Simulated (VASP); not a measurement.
# Ge (C2/c) in VASP: notebook

Runs on Ge. Level: PBE. Tasks: single point.

Everything below comes from runs of VASP 6.6.1. Logs are shortened: lines on timing, memory, paths and dates and some standing lists are left out, and cuts for length are marked.

### Step 1. The cell of the first run

It takes space group C2/c (No. 15, monoclinic). The conventional cell has a = 2.860 Å, b = 7.329 Å, c = 3.949 Å, α = 90.00°, β = 111.06°, γ = 90.00°. Within 3.6 Å of Ge (site symmetry 2) lie 10 Ge at 2.69 to 3.37 Å.

### Step 2. Single point, PBE (19.31 Å³/atom)

INCAR reads:

```
PREC     = Accurate       # precision mode
ENCUT    = 520            # plane-wave cutoff, eV
EDIFF    = 1E-7           # SCF threshold, eV
ISMEAR   = -1             # smearing method
SIGMA    = 0.1            # smearing width, eV
LREAL    = F              # projectors in reciprocal space
LASPH    = T              # aspherical terms in the spheres
NELM     = 80             # most SCF steps
ALGO     = Normal         # electronic algorithm
ISIF     = 2              # what is computed and relaxed
LWAVE    = F              # write WAVECAR
LCHARG   = F              # write CHGCAR
GGA      = PE             # functional
NBANDS   = 21             # bands
```

KPOINTS reads:

```
Automatic mesh
0
Gamma
  14 14 10
```

POSCAR reads:

```
Ge
1.0
   -2.5895969402      2.5925163914      1.4299762707
    2.5925163914     -2.5895969402      1.4299762707
    2.6045385251      2.6045385251     -1.4246292904
Ge
2
Direct
    0.9999201564      0.0000798436      0.0000000000
    0.7500798436      0.2499201564      0.5000000000
```

Potentials or basis: VASP PAW PBE potentials, release 64 (Ge_d).

Command:

```console
> cat potpaw_PBE.64/Ge_d/POTCAR > POTCAR
> mpirun -np 1 vasp_std > vasp.out
```

OUTCAR:

```text
PREC = Accurate
   ENCUT = 520
   EDIFF = 1E-7
   ISMEAR = -1
   LREAL = F
   LASPH = T
   NELM = 80
   ISIF = 2
   GGA = PE

 ion  position               nearest neighbor table
   1  1.000  0.000  0.000-   2 2.69   2 2.69   2 2.70   2 2.70
   2  0.750  0.250  0.500-   1 2.69   1 2.69   1 2.70   1 2.70

  LATTYP: Found a base centered monoclinic cell.
 ALAT       =     2.8599555216
 B/A-ratio  =     2.5624926332
 C/A-ratio  =     1.3808885177
 COS(beta)  =    -0.3593846112

  Lattice vectors:

 A1 = (  -2.5895969402,   2.5925163914,   1.4299762707)
 A2 = (   2.5925163914,  -2.5895969402,   1.4299762707)
 A3 = (   2.6045385251,   2.6045385251,  -1.4246292904)

Analysis of symmetry for initial positions (statically):
=====================================================================
 Subroutine PRICEL returns:
 Original cell was already a primitive cell.

 Routine SETGRP: Setting up the symmetry group for a
 base centered monoclinic supercell.

 Subroutine GETGRP returns: Found  4 space group operations
 (whereof  2 operations were pure point group operations)
 out of a pool of  4 trial point group operations.

The static configuration has the point symmetry C_2 .
 The point group associated with its full space group is C_2h.

Analysis of symmetry for dynamics (positions and initial velocities):
=====================================================================
 Subroutine PRICEL returns:
 Original cell was already a primitive cell.

 Routine SETGRP: Setting up the symmetry group for a
 base centered monoclinic supercell.

 Subroutine GETGRP returns: Found  4 space group operations
 (whereof  2 operations were pure point group operations)
 out of a pool of  4 trial point group operations.

The dynamic configuration has the point symmetry C_2 .
 The point group associated with its full space group is C_2h.

 Subroutine INISYM returns: Found  4 space group operations
 (whereof  2 operations are pure point group operations),
 and found     1 'primitive' translations

----------------------------------------------------------------------------------------

                                     Primitive cell

  volume of cell :      38.6224

  direct lattice vectors                    reciprocal lattice vectors
    -2.589596940  2.592516391  1.429976271    -0.000911716  0.192059749  0.349461027
     2.592516391 -2.589596940  1.429976271     0.192059749 -0.000911716  0.349461027
     2.604538525  2.604538525 -1.424629290     0.191865458  0.191865458 -0.000391714

  length of vectors
     3.933444507  3.933444507  3.949279741     0.398761568  0.398761568  0.271339015

  position of ions in fractional coordinates (direct lattice)
     0.999920156  0.000079844  0.000000000
     0.750079844  0.249920156  0.500000000

  ion indices of the primitive-cell ions
   primitive index   ion index
                 1           1
                 2           2

----------------------------------------------------------------------------------------

 KPOINTS: Automatic mesh

Automatic generation of k-mesh.
 Grid dimensions read from file:
 generate k-points for:   14   14   10

 Generating k-lattice:

  Cartesian coordinates                     Fractional coordinates (reciprocal lattice)
    -0.000065123  0.013718553  0.024961502     0.071428571  0.000000000  0.000000000
     0.013718553 -0.000065123  0.024961502     0.000000000  0.071428571  0.000000000
     0.019186546  0.019186546 -0.000039171     0.000000000  0.000000000  0.100000000

  Length of vectors
     0.028482969  0.028482969  0.027133902

  Shift w.r.t. Gamma in fractional coordinates (k-lattice)
     0.000000000  0.000000000  0.000000000

 Subroutine IBZKPT returns following result:
 ===========================================

 Found    534 irreducible k-points:

 Following reciprocal coordinates:
            Coordinates               Weight
  0.000000  0.000000  0.000000      1.000000
  0.071429  0.000000  0.000000      4.000000
  0.142857  0.000000  0.000000      4.000000
  0.214286  0.000000  0.000000      4.000000
  0.285714  0.000000  0.000000      4.000000
  0.357143 -0.000000  0.000000      4.000000
[... 16 lines left out ...]
  0.214286  0.142857  0.000000      4.000000
  0.285714  0.142857  0.000000      4.000000
 [... further k-points ...]
   k-points           NKPTS =    534   k-points in BZ     NKDIM =    534   number of bands    NBANDS=     21
   number of dos      NEDOS =    301   number of ions     NIONS =      2
   total plane-waves  NPLWV =  27000
   dimension x,y,z NGX =    30 NGY =   30 NGZ =   30
   dimension x,y,z NGXF=    60 NGYF=   60 NGZF=   60
   ions per type =               2
   NGX,Y,Z   is equivalent  to a cutoff of  12.68, 12.68, 12.63 a.u.
   NGXF,Y,Z  is equivalent  to a cutoff of  25.36, 25.36, 25.26 a.u.
 SYSTEM =  unknown system
   PREC   = accura    normal or accurate (medium, high low for compatibility)
   ISTART =      0    job   : 0-new  1-cont  2-samecut
   ICHARG =      2    charge: 1-file 2-atom 10-const
   ISPIN  =      1    spin polarized calculation?
   LNONCOLLINEAR =      F non collinear calculations
   LSORBIT =      F    spin-orbit coupling
   LASPH  =      T    aspherical Exc in radial PAW
   ENCUT  =  520.0 eV  38.22 Ry    6.18 a.u.   7.31  7.31  7.34*2*pi/ulx,y,z
   NELM   =     80;   NELMIN=  2; NELMDL= -5     # of ELM steps
   EDIFF  = 0.1E-06   stopping-criterion for ELM
   LREAL  =      F    real-space projection
   EDIFFG = 0.1E-05   stopping-criterion for IOM
   NSW    =      0    number of steps for IOM
   IBRION =     -1    ionic relax: 0-MD 1-quasi-New 2-CG
   NFREE  =      0    steps in history (QN), initial steepest desc. (CG)
   ISIF   =      2    stress and relaxation
   ISYM   =      2    0-nonsym 1-usesym 2-fastsym
   POTIM  = 0.5000    time-step for ionic-motion
   TEBEG  =    0.0;   TEEND  =   0.0 temperature during run
   PSTRESS=    0.0 pullay stress
   NELECT =      28.0000    total number of electrons
   NUPDOWN=      -1.0000    fix difference up-down
   EMIN   =  10.00;   EMAX   =-10.00  energy-range for DOS
   EFERMI =   0.00;   METHOD = LEGACY
   ISMEAR =    -1;   SIGMA  =   0.10  broadening in eV -4-tet -1-fermi 0-gaus
   EFERMI_NEDOS =   21; number of points for ismear=-14 and -15
   IALGO  =     38    algorithm
   IMIX   =      4    mixing-type and parameters
     AMIX     =   0.40;   BMIX     =  1.00
     AMIX_MAG =   1.60;   BMIX_MAG =  1.00
  volume/ion in A,a.u.               =      19.31       130.32
  Fermi-wavevector in a.u.,A,eV,Ry     =   1.470668  2.779159 29.427541  2.162863
  Thomas-Fermi vector in A             =   2.585897
   LORBIT       =      0    0 simple, 1 ext, 2 COOP (PROOUT), +10 PAW based schemes
   GGA     = PE    functional components
   LHFCALC =     F    Hartree Fock is set to
   AEXX    =    0.0000 exact exchange contribution
   IVDW    =     0    specifies the selected vdW correction
   LEPSILON=     F    determine dielectric tensor
   LRPA    =     F    only Hartree local field effects (RPA)
 non-spin polarized calculation
  energy-cutoff  :      520.00
  volume of cell :       38.62
 maximum number of plane-waves:      1057
 NGX is ok and might be reduce to    30

 number of electron      28.0000013 magnetization

 Free energy of the ion-electron system (eV)
  ---------------------------------------------------
  ext. energy  EPLUGINS =         0.00000000
  ---------------------------------------------------
  free energy    TOTEN  =        -8.58565893 eV

  energy without entropy =       -8.55709443  energy(sigma->0) =       -8.57137668

 E-fermi :   6.3222     XC(G=0): -11.1110

 val. band max:        6.3157269608   @ k =   0.5000   0.1429   0.3000
 cond. band min:       6.3227959809   @ k =  -0.1429   0.2143   0.3000
 fundamental gap:      0.0070690200
 Fermi energy:         6.3222237480

 k-point     1 :       0.0000    0.0000    0.0000
  band No.  band energies     occupation
      1     -18.3750      2.00000
      2     -18.3305      2.00000
      3     -18.3051      2.00000
      4     -18.3004      2.00000
      5     -18.2165      2.00000
      6     -18.2163      2.00000
[... 13 lines left out ...]
     20      17.8443      0.00000
     21      18.7243      0.00000

 k-point     2 :       0.0714    0.0000    0.0000
  band No.  band energies     occupation
      1     -18.3733      2.00000
      2     -18.3250      2.00000
      3     -18.3029      2.00000
      4     -18.2938      2.00000
      5     -18.2208      2.00000
      6     -18.2200      2.00000
[... 13 lines left out ...]
     20      17.8042      0.00000
     21      18.6437      0.00000

 k-point     3 :       0.1429    0.0000    0.0000
  band No.  band energies     occupation
      1     -18.3680      2.00000
      2     -18.3103      2.00000
      3     -18.2965      2.00000
      4     -18.2774      2.00000
      5     -18.2306      2.00000
      6     -18.2245      2.00000
[... 13 lines left out ...]
     20      16.6681      0.00000
     21      17.2539      0.00000

 k-point     4 :       0.2143    0.0000    0.0000
  band No.  band energies     occupation
      1     -18.3598      2.00000
      2     -18.2925      2.00000
      3     -18.2875      2.00000
      4     -18.2630      2.00000
      5     -18.2423      2.00000
      6     -18.2215      2.00000
[... 13 lines left out ...]
     20      15.5121      0.00000
     21      16.8796      0.00000

 k-point     5 :       0.2857    0.0000    0.0000
  band No.  band energies     occupation
      1     -18.3509      2.00000
      2     -18.2804      2.00000
      3     -18.2799      2.00000
      4     -18.2636      2.00000
      5     -18.2512      2.00000
      6     -18.2273      2.00000
[... 13 lines left out ...]
     20      14.6893      0.00000
     21      17.2863      0.00000

 k-point     6 :       0.3571   -0.0000    0.0000
  band No.  band energies     occupation
      1     -18.3431      2.00000
      2     -18.2806      2.00000
      3     -18.2782      2.00000
      4     -18.2716      2.00000
      5     -18.2501      2.00000
      6     -18.2347      2.00000
[... 13 lines left out ...]
     20      15.0131      0.00000
     21      18.0753      0.00000

 k-point     7 :       0.4286    0.0000    0.0000
  band No.  band energies     occupation
      1     -18.3371      2.00000
      2     -18.2906      2.00000
      3     -18.2856      2.00000
      4     -18.2679      2.00000
      5     -18.2434      2.00000
      6     -18.2400      2.00000
[... 13 lines left out ...]
     20      16.9133      0.00000
     21      18.9424      0.00000
[... 291 lines left out ...]
      1     -18.3686      2.00000
      2     -18.3262      2.00000
      3     -18.2989      2.00000
      4     -18.2971      2.00000
      5     -18.2215      2.00000
      6     -18.2168      2.00000
[... 13 lines left out ...]
     20      17.9781      0.00000
     21      18.5168      0.00000

 k-point    21 :      -0.0714    0.0714    0.0000
  band No.  band energies     occupation
      1     -18.3726      2.00000
      2     -18.3311      2.00000
      3     -18.3031      2.00000
      4     -18.3020      2.00000
      5     -18.2174      2.00000
      6     -18.2150      2.00000
[... 13 lines left out ...]
     20      18.2062      0.00000
     21      18.6038      0.00000

 k-point    22 :       0.1429    0.1429    0.0000
  band No.  band energies     occupation
      1     -18.3568      2.00000
      2     -18.2828      2.00000
      3     -18.2799      2.00000
      4     -18.2522      2.00000
      5     -18.2418      2.00000
      6     -18.2362      2.00000
[... 13 lines left out ...]
     20      15.2215      0.00000
     21      15.8421      0.00000

 k-point    23 :       0.2143    0.1429    0.0000
  band No.  band energies     occupation
      1     -18.3505      2.00000
      2     -18.2841      2.00000
      3     -18.2745      2.00000
      4     -18.2541      2.00000
      5     -18.2491      2.00000
      6     -18.2415      2.00000
[... 13 lines left out ...]
     20      14.9403      0.00000
     21      16.2475      0.00000

 k-point    24 :       0.2857    0.1429    0.0000
  band No.  band energies     occupation
      1     -18.3455      2.00000
      2     -18.2904      2.00000
      3     -18.2693      2.00000
      4     -18.2658      2.00000
      5     -18.2475      2.00000
      6     -18.2419      2.00000
[... 13 lines left out ...]
     20      15.6956      0.00000
     21      17.1644      0.00000

 [... further k-points ...]

------------------------ aborting loop because EDIFF is reached ----------------------------------------

  FORCE on cell =-STRESS in cart. coord.  units (eV):
  Direction    XX          YY          ZZ          XY          YZ          ZX
  --------------------------------------------------------------------------------------
  -------------------------------------------------------------------------------------
  Total       -0.0343459     -0.0343459      0.0769763     -0.0902628     -0.0031769     -0.0031769
  in kB       -1.4247762     -1.4247762      3.1932173     -3.7443840     -0.1317865     -0.1317858
  external PRESSURE =       0.1145549 kB  Pullay stress =       0.0000000 kB

 VOLUME and BASIS-vectors are now :
 -----------------------------------------------------------------------------
  energy-cutoff  :      520.00
  volume of cell :       38.62
      direct lattice vectors                 reciprocal lattice vectors
    -2.589596940  2.592516391  1.429976271    -0.000911716  0.192059749  0.349461027
     2.592516391 -2.589596940  1.429976271     0.192059749 -0.000911716  0.349461027
     2.604538525  2.604538525 -1.424629290     0.191865458  0.191865458 -0.000391714

 POSITION                                       TOTAL-FORCE (eV/Angst)
 -----------------------------------------------------------------------------------
     -2.58918      2.59210      1.42998        -0.002332      0.002332     -0.000000
      0.00779      2.59967      0.71766         0.002332     -0.002332      0.000000
 -----------------------------------------------------------------------------------
    total drift:                               -0.000000      0.000000      0.000000

  FREE ENERGIE OF THE ION-ELECTRON SYSTEM (eV)
  ---------------------------------------------------
  free  energy   TOTEN  =        -8.5856589293 eV

  energy  without entropy=       -8.5570944344  energy(sigma->0) =       -8.57137668
```

Run time: 2.8 min. Hardware: 1 thread of Intel Xeon 6975P-C (Granite Rapids), shared host; peak memory 0.43 GiB.

What came out:

| Property | Result |
| --- | --- |
| Free energy | -8.5857 eV |
| Pressure | 0.0 GPa |
| Largest force | 0.003 eV/Å |
| Band gap on the k mesh | zero (bands 14 and 15 overlap by 4.97 eV) |

Forces on the atoms (eV/Å):
```
Ge  -0.002  0.002  0.000
Ge   0.002 -0.002  0.000
```

### Step 3. Single point, PBE (20.08 Å³/atom)

This run uses another cell than the first one, of 20.08 Å³/atom.

Edit INCAR of step 2 so:

```diff
@@ -2,3 +2,3 @@
 ENCUT    = 520            # plane-wave cutoff, eV
-EDIFF    = 1E-7           # SCF threshold, eV
+EDIFF    = 1E-6           # SCF threshold, eV
 ISMEAR   = -1             # smearing method
```

KPOINTS reads:

```
regular mesh
0
Gamma
  14 14 10
```

POSCAR reads:

```
Ge
1.0
   -2.6236744920      2.6266323615      1.4487939059
    2.6266323615     -2.6236744920      1.4487939059
    2.6388126993      2.6388126993     -1.4433765626
Ge
2
Direct
    0.9999201564      0.0000798436      0.0000000000
    0.7500798436      0.2499201564      0.5000000000
```

Potentials or basis: VASP PAW PBE potentials, release 64 (Ge_d).

Command:

```console
> cat potpaw_PBE.64/Ge_d/POTCAR > POTCAR
> mpirun -np 1 vasp_std > vasp.out
```

Run time: 2.6 min. Hardware: 1 thread of Intel Xeon 6975P-C (Granite Rapids), shared host; peak memory 0.45 GiB.

It converged, with:

| Item | Value |
| --- | --- |
| Free energy | -8.5741 eV |
| Pressure | -2.6 GPa |
| Band gap on the k mesh | zero (bands 14 and 15 overlap by 4.72 eV) |

Forces in eV/Å, atoms in the order of the input:
```
Ge  -0.002  0.002  0.000
Ge   0.002 -0.002  0.000
```

Stress tensor (GPa, compression positive):
```
-2.76 -0.34 -0.02
-0.34 -2.76 -0.02
-0.02 -0.02 -2.26
```

Levels at points of the mesh, in eV from the Fermi level:
```tsv
k point	band 11	band 12	band 13	band 14	band 15	band 16	band 17	band 18
(0.00, 0.00, 0.00)	-12.61	-4.15	-2.08	-1.98	3.54	7.19	7.23	7.33
(0.50, 0.00, 0.00)	-7.94	-6.12	-2.64	-1.73	-1.23	2.61	3.37	5.15
(0.50, 0.50, 0.00)	-10.02	-10.01	0.69	0.71	1.83	1.83	6.79	6.86
(0.00, 0.00, 0.50)	-10.04	-10.04	0.76	0.76	1.93	1.93	6.85	6.85
(0.50, 0.00, 0.50)	-7.92	-6.12	-2.66	-1.74	-1.24	2.60	3.32	5.15
(0.50, 0.50, 0.50)	-8.54	-8.54	-5.35	-5.35	5.57	5.57	10.30	10.30
```
